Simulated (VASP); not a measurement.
# MoS2 (R3m) in VASP: single point with PBE

Aim: the single point of MoS2 with PBE.

All numbers are computed with VASP 6.6.1; they aren't measurements. Logs are shortened: lines on timing, memory, paths and dates and some standing lists are left out, and cuts for length are marked.

### 1 The cell of the first run

Symmetry: R3m, No. 160, trigonal system. The conventional cell has a = 3.175 Å, b = 3.175 Å, c = 18.582 Å, α = 90.00°, β = 90.00°, γ = 120.00°. Within 3.2 Å of Mo (site symmetry 3m) lie 6 S at 2.40 Å and 6 Mo at 3.18 Å. S (site symmetry 3m) has 3 Mo at 2.40 Å and 7 S at 3.11 to 3.18 Å within 3.2 Å. S (site symmetry 3m) has 3 Mo at 2.40 Å and 7 S at 3.11 to 3.18 Å within 3.2 Å.

### 2 Single point, PBE

Contents of INCAR:

```
SYSTEM = MoS2
ALGO = Normal
EDIFF = 1E-6
ENCUT = 500
GGA = PE
GGA_COMPAT = .False.
ISIF = 2
ISMEAR = 0
LASPH = .True.
LCHARG = .False.
LREAL = .False.
LWAVE = .False.
NBANDS = 20
NELM = 120
PREC = Accurate
SIGMA = 0.01
```

Contents of KPOINTS:

```
k-points
0
Gamma
  6 6 6
  0 0 0
```

Contents of POSCAR:

```
MoS2
1.0
    1.5875907324      0.9165959367      6.1939396871
   -1.5875907324      0.9165959367      6.1939396871
    0.0000000000     -1.8331918734      6.1939396871
Mo S
1 2
Direct
   -0.0000146007     -0.0000146007     -0.0000146007
    0.4170015113      0.4170015113      0.4170015113
    0.2496797561      0.2496797561      0.2496797561
```

Potentials or basis: VASP PAW PBE potentials, release 64 (Mo_sv, S).

Command:

```
$ cat potpaw_PBE.64/Mo_sv/POTCAR potpaw_PBE.64/S/POTCAR > POTCAR
$ mpirun -np 1 vasp_std > vasp.out
```

OUTCAR:

```text
SYSTEM = MoS2
   EDIFF = 1E-6
   ENCUT = 500
   GGA = PE
   ISIF = 2
   ISMEAR = 0
   LASPH = .True.
   LREAL = .False.
   NELM = 120
   PREC = Accurate

 ion  position               nearest neighbor table
   1  1.000  1.000  1.000-   3 2.40   3 2.40   3 2.40   2 2.40   2 2.40   2 2.40
   2  0.417  0.417  0.417-   1 2.40   1 2.40   1 2.40
   3  0.250  0.250  0.250-   1 2.40   1 2.40   1 2.40

  LATTYP: Found a trigonal (rhomboedric) cell.
 ALAT       =     6.4595263984
 COS(alpha) =     0.8791892026

  Lattice vectors:

 A1 = (   1.5875907324,   0.9165959367,   6.1939396871)
 A2 = (  -1.5875907324,   0.9165959367,   6.1939396871)
 A3 = (   0.0000000000,  -1.8331918734,   6.1939396871)

Analysis of symmetry for initial positions (statically):
=====================================================================
 Subroutine PRICEL returns:
 Original cell was already a primitive cell.

 Routine SETGRP: Setting up the symmetry group for a
 trigonal (rhombohedral) supercell.

 Subroutine GETGRP returns: Found  6 space group operations
 (whereof  6 operations were pure point group operations)
 out of a pool of 12 trial point group operations.

The static configuration has the point symmetry C_3v.

Analysis of symmetry for dynamics (positions and initial velocities):
=====================================================================
 Subroutine PRICEL returns:
 Original cell was already a primitive cell.

 Routine SETGRP: Setting up the symmetry group for a
 trigonal (rhombohedral) supercell.

 Subroutine GETGRP returns: Found  6 space group operations
 (whereof  6 operations were pure point group operations)
 out of a pool of 12 trial point group operations.

The dynamic configuration has the point symmetry C_3v.

 Subroutine INISYM returns: Found  6 space group operations
 (whereof  6 operations are pure point group operations),
 and found     1 'primitive' translations

----------------------------------------------------------------------------------------

                                     Primitive cell

  volume of cell :      54.0798

  direct lattice vectors                    reciprocal lattice vectors
     1.587590732  0.916595937  6.193939687     0.314942630  0.181832212  0.053816044
    -1.587590732  0.916595937  6.193939687    -0.314942630  0.181832212  0.053816044
     0.000000000 -1.833191873  6.193939687     0.000000000 -0.363664424  0.053816044

  length of vectors
     6.459526398  6.459526398  6.459526398     0.367624781  0.367624781  0.367624781

  position of ions in fractional coordinates (direct lattice)
     0.999985399  0.999985399  0.999985399
     0.417001511  0.417001511  0.417001511
     0.249679756  0.249679756  0.249679756

  ion indices of the primitive-cell ions
   primitive index   ion index
                 1           1
                 2           2
                 3           3

----------------------------------------------------------------------------------------

 KPOINTS: k-points

Automatic generation of k-mesh.
 Grid dimensions read from file:
 generate k-points for:    6    6    6

 Generating k-lattice:

  Cartesian coordinates                     Fractional coordinates (reciprocal lattice)
     0.052490438  0.030305369  0.008969341     0.166666667 -0.000000000  0.000000000
    -0.052490438  0.030305369  0.008969341    -0.000000000  0.166666667  0.000000000
     0.000000000 -0.060610737  0.008969341     0.000000000  0.000000000  0.166666667

  Length of vectors
     0.061270797  0.061270797  0.061270797

  Shift w.r.t. Gamma in fractional coordinates (k-lattice)
     0.000000000  0.000000000  0.000000000

 Subroutine IBZKPT returns following result:
 ===========================================

 Found     32 irreducible k-points:

 Following reciprocal coordinates:
            Coordinates               Weight
  0.000000  0.000000  0.000000      1.000000
  0.166667  0.000000  0.000000      6.000000
  0.333333 -0.000000  0.000000      6.000000
  0.500000  0.000000 -0.000000      3.000000
  0.166667  0.166667  0.000000      6.000000
  0.333333  0.166667  0.000000     12.000000
[... 16 lines left out ...]
  0.500000  0.500000  0.166667      6.000000
 -0.333333  0.500000  0.166667     12.000000
 [... further k-points ...]
   k-points           NKPTS =     32   k-points in BZ     NKDIM =     32   number of bands    NBANDS=     20
   number of dos      NEDOS =    301   number of ions     NIONS =      3
   total plane-waves  NPLWV = 110592
   dimension x,y,z NGX =    48 NGY =   48 NGZ =   48
   dimension x,y,z NGXF=    96 NGYF=   96 NGZF=   96
   ions per type =               1   2
   NGX,Y,Z   is equivalent  to a cutoff of  12.35, 12.35, 12.35 a.u.
   NGXF,Y,Z  is equivalent  to a cutoff of  24.71, 24.71, 24.71 a.u.
 SYSTEM =  MoS2
   PREC   = accura    normal or accurate (medium, high low for compatibility)
   ISTART =      0    job   : 0-new  1-cont  2-samecut
   ICHARG =      2    charge: 1-file 2-atom 10-const
   ISPIN  =      1    spin polarized calculation?
   LNONCOLLINEAR =      F non collinear calculations
   LSORBIT =      F    spin-orbit coupling
   LASPH  =      T    aspherical Exc in radial PAW
   ENCUT  =  500.0 eV  36.75 Ry    6.06 a.u.  11.78 11.78 11.78*2*pi/ulx,y,z
   NELM   =    120;   NELMIN=  2; NELMDL= -5     # of ELM steps
   EDIFF  = 0.1E-05   stopping-criterion for ELM
   LREAL  =      F    real-space projection
   EDIFFG = 0.1E-04   stopping-criterion for IOM
   NSW    =      0    number of steps for IOM
   IBRION =     -1    ionic relax: 0-MD 1-quasi-New 2-CG
   NFREE  =      0    steps in history (QN), initial steepest desc. (CG)
   ISIF   =      2    stress and relaxation
   ISYM   =      2    0-nonsym 1-usesym 2-fastsym
   POTIM  = 0.5000    time-step for ionic-motion
   TEBEG  =    0.0;   TEEND  =   0.0 temperature during run
   PSTRESS=    0.0 pullay stress
   NELECT =      26.0000    total number of electrons
   NUPDOWN=      -1.0000    fix difference up-down
   EMIN   =  10.00;   EMAX   =-10.00  energy-range for DOS
   EFERMI =   0.00;   METHOD = LEGACY
   ISMEAR =     0;   SIGMA  =   0.01  broadening in eV -4-tet -1-fermi 0-gaus
   EFERMI_NEDOS =   21; number of points for ismear=-14 and -15
   IALGO  =     38    algorithm
   IMIX   =      4    mixing-type and parameters
     AMIX     =   0.40;   BMIX     =  1.00
     AMIX_MAG =   1.60;   BMIX_MAG =  1.00
  volume/ion in A,a.u.               =      18.03       121.65
  Fermi-wavevector in a.u.,A,eV,Ry     =   1.282491  2.423557 22.378639  1.644784
  Thomas-Fermi vector in A             =   2.414800
   LORBIT       =      0    0 simple, 1 ext, 2 COOP (PROOUT), +10 PAW based schemes
   GGA     = PE    functional components
   LHFCALC =     F    Hartree Fock is set to
   AEXX    =    0.0000 exact exchange contribution
   IVDW    =     0    specifies the selected vdW correction
   LEPSILON=     F    determine dielectric tensor
   LRPA    =     F    only Hartree local field effects (RPA)
 non-spin polarized calculation
 Gauss-broadening in eV      SIGMA  =   0.01
  energy-cutoff  :      500.00
  volume of cell :       54.08
 maximum number of plane-waves:      1384
   NGX = 23   NGY = 23   NGZ = 23

 number of electron      25.9999998 magnetization

 Free energy of the ion-electron system (eV)
  ---------------------------------------------------
  ext. energy  EPLUGINS =         0.00000000
  ---------------------------------------------------
  free energy    TOTEN  =       -21.81286249 eV

  energy without entropy =      -21.81286249  energy(sigma->0) =      -21.81286249

 E-fermi :   7.6314     XC(G=0): -10.7471

 val. band max:        7.3988281857   @ k =   0.5000   0.5000   0.5000
 cond. band min:       8.3675831790   @ k =  -0.1667   0.1667   0.0000
 fundamental gap:      0.9687549933
 Fermi energy:         7.6313602716

 k-point     1 :       0.0000    0.0000    0.0000
  band No.  band energies     occupation
      1     -54.1368      2.00000
      2     -28.2885      2.00000
      3     -28.0723      2.00000
      4     -28.0723      2.00000
      5      -7.5591      2.00000
      6      -5.9112      2.00000
[... 12 lines left out ...]
     19      15.5266      0.00000
     20      15.8816      0.00000

 k-point     2 :       0.1667    0.0000    0.0000
  band No.  band energies     occupation
      1     -54.1271      2.00000
      2     -28.2693      2.00000
      3     -28.1699      2.00000
      4     -28.0946      2.00000
      5      -7.1514      2.00000
      6      -5.7816      2.00000
[... 12 lines left out ...]
     19      16.0246      0.00000
     20      16.5693      0.00000

 k-point     3 :       0.3333   -0.0000    0.0000
  band No.  band energies     occupation
      1     -54.1077      2.00000
      2     -28.3608      2.00000
      3     -28.2307      2.00000
      4     -28.1388      2.00000
      5      -6.1937      2.00000
      6      -5.4835      2.00000
[... 12 lines left out ...]
     19      14.8218      0.00000
     20      15.2216      0.00000

 k-point     4 :       0.5000    0.0000   -0.0000
  band No.  band energies     occupation
      1     -54.0980      2.00000
      2     -28.4541      2.00000
      3     -28.2112      2.00000
      4     -28.1607      2.00000
      5      -5.5882      2.00000
      6      -5.3149      2.00000
[... 12 lines left out ...]
     19      14.2553      0.00000
     20      14.8014      0.00000

 k-point     5 :       0.1667    0.1667    0.0000
  band No.  band energies     occupation
      1     -54.1271      2.00000
      2     -28.2693      2.00000
      3     -28.1699      2.00000
      4     -28.0946      2.00000
      5      -7.1349      2.00000
      6      -5.8095      2.00000
[... 12 lines left out ...]
     19      16.0888      0.00000
     20      16.4726      0.00000

 k-point     6 :       0.3333    0.1667    0.0000
  band No.  band energies     occupation
      1     -54.1126      2.00000
      2     -28.2956      2.00000
      3     -28.2404      2.00000
      4     -28.1462      2.00000
      5      -6.4326      2.00000
      6      -5.5982      2.00000
[... 12 lines left out ...]
     19      15.8420      0.00000
     20      16.4501      0.00000

 k-point     7 :       0.5000    0.1667    0.0000
  band No.  band energies     occupation
      1     -54.0980      2.00000
      2     -28.4065      2.00000
      3     -28.2113      2.00000
      4     -28.2102      2.00000
      5      -5.5972      2.00000
      6      -5.3123      2.00000
[... 12 lines left out ...]
     19      15.5879      0.00000
     20      15.9982      0.00000
[... 277 lines left out ...]
 k-point    20 :       0.5000    0.3333    0.1667
  band No.  band energies     occupation
      1     -54.1126      2.00000
      2     -28.2956      2.00000
      3     -28.2404      2.00000
      4     -28.1462      2.00000
      5      -6.3343      2.00000
      6      -5.7279      2.00000
[... 12 lines left out ...]
     19      16.0373      0.00000
     20      16.6237      0.00000

 k-point    21 :      -0.3333    0.3333    0.1667
  band No.  band energies     occupation
      1     -54.0980      2.00000
      2     -28.4065      2.00000
      3     -28.2113      2.00000
      4     -28.2102      2.00000
      5      -5.5450      2.00000
      6      -5.3706      2.00000
[... 12 lines left out ...]
     19      15.8396      0.00000
     20      16.0703      0.00000

 k-point    22 :      -0.1667    0.3333    0.1667
  band No.  band energies     occupation
      1     -54.0980      2.00000
      2     -28.4065      2.00000
      3     -28.2113      2.00000
      4     -28.2102      2.00000
      5      -5.6061      2.00000
      6      -5.3048      2.00000
[... 12 lines left out ...]
     19      15.5043      0.00000
     20      16.0778      0.00000

 k-point    23 :       0.5000    0.5000    0.1667
  band No.  band energies     occupation
      1     -54.1077      2.00000
      2     -28.3607      2.00000
      3     -28.2307      2.00000
      4     -28.1388      2.00000
      5      -6.0478      2.00000
      6      -5.6655      2.00000
[... 12 lines left out ...]
     19      15.0657      0.00000
     20      15.9989      0.00000

 k-point    24 :      -0.3333    0.5000    0.1667
  band No.  band energies     occupation
      1     -54.0980      2.00000
      2     -28.4065      2.00000
      3     -28.2113      2.00000
      4     -28.2102      2.00000
      5      -5.5097      2.00000
      6      -5.4096      2.00000
[... 12 lines left out ...]
     19      15.5691      0.00000
     20      15.9409      0.00000

 [... further k-points ...]

------------------------ aborting loop because EDIFF is reached ----------------------------------------

  FORCE on cell =-STRESS in cart. coord.  units (eV):
  Direction    XX          YY          ZZ          XY          YZ          ZX
  --------------------------------------------------------------------------------------
  -------------------------------------------------------------------------------------
  Total        0.6112207      0.6112207      1.0692271      0.0000000      0.0000000      0.0000000
  in kB       18.1081448     18.1081448     31.6771309      0.0000000      0.0000000      0.0000000
  external PRESSURE =      22.6311402 kB  Pullay stress =       0.0000000 kB

 VOLUME and BASIS-vectors are now :
 -----------------------------------------------------------------------------
  energy-cutoff  :      500.00
  volume of cell :       54.08
      direct lattice vectors                 reciprocal lattice vectors
     1.587590732  0.916595937  6.193939687     0.314942630  0.181832212  0.053816044
    -1.587590732  0.916595937  6.193939687    -0.314942630  0.181832212  0.053816044
     0.000000000 -1.833191873  6.193939687     0.000000000 -0.363664424  0.053816044

 POSITION                                       TOTAL-FORCE (eV/Angst)
 -----------------------------------------------------------------------------------
      0.00000      0.00000     18.58155         0.000000     -0.000000      0.001360
      0.00000      0.00000      7.74865         0.000000      0.000000      0.101460
      0.00000      0.00000      4.63950         0.000000     -0.000000     -0.102820
 -----------------------------------------------------------------------------------
    total drift:                               -0.000000     -0.000000     -0.000048

  FREE ENERGIE OF THE ION-ELECTRON SYSTEM (eV)
  ---------------------------------------------------
  free  energy   TOTEN  =       -21.8128624911 eV

  energy  without entropy=      -21.8128624911  energy(sigma->0) =      -21.81286249
```

Run time: 62 s. Hardware: 1 thread of Intel Xeon 8481C, shared host; peak memory 0.31 GiB.

Results:

| Property | Result |
| --- | --- |
| Free energy | -21.8129 eV |
| Pressure | 2.3 GPa |
| Largest force | 0.103 eV/Å |
| Band gap on the k mesh | 0.97 eV (least direct gap 1.69 eV) |

Forces on the atoms (eV/Å):
```
Mo   0.000  0.000  0.001
S    0.000  0.000  0.101
S    0.000  0.000 -0.103
```

Levels at points of the mesh, in eV from the valence-band top:
| k point | band 9 | band 10 | band 11 | band 12 | band 13 | band 14 | band 15 | band 16 | band 17 | band 18 |
| --- | --- | --- | --- | --- | --- | --- | --- | --- | --- | --- |
| (0.00, 0.00, 0.00) | -3.33 | -2.23 | -2.23 | -1.25 | -1.12 | 2.04 | 2.04 | 2.41 | 2.41 | 5.49 |
| (0.50, 0.00, 0.00) | -4.94 | -3.93 | -2.33 | -1.60 | -1.42 | 1.60 | 2.02 | 3.46 | 3.47 | 5.30 |
| (0.50, 0.50, 0.00) | -4.66 | -3.86 | -2.87 | -1.78 | -1.26 | 1.56 | 2.14 | 3.02 | 3.86 | 6.02 |
| (0.50, 0.50, 0.50) | -3.35 | -3.35 | -2.21 | -2.21 | 0.00 | 2.13 | 2.13 | 2.29 | 2.29 | 5.62 |

A k mesh can miss the band edges.
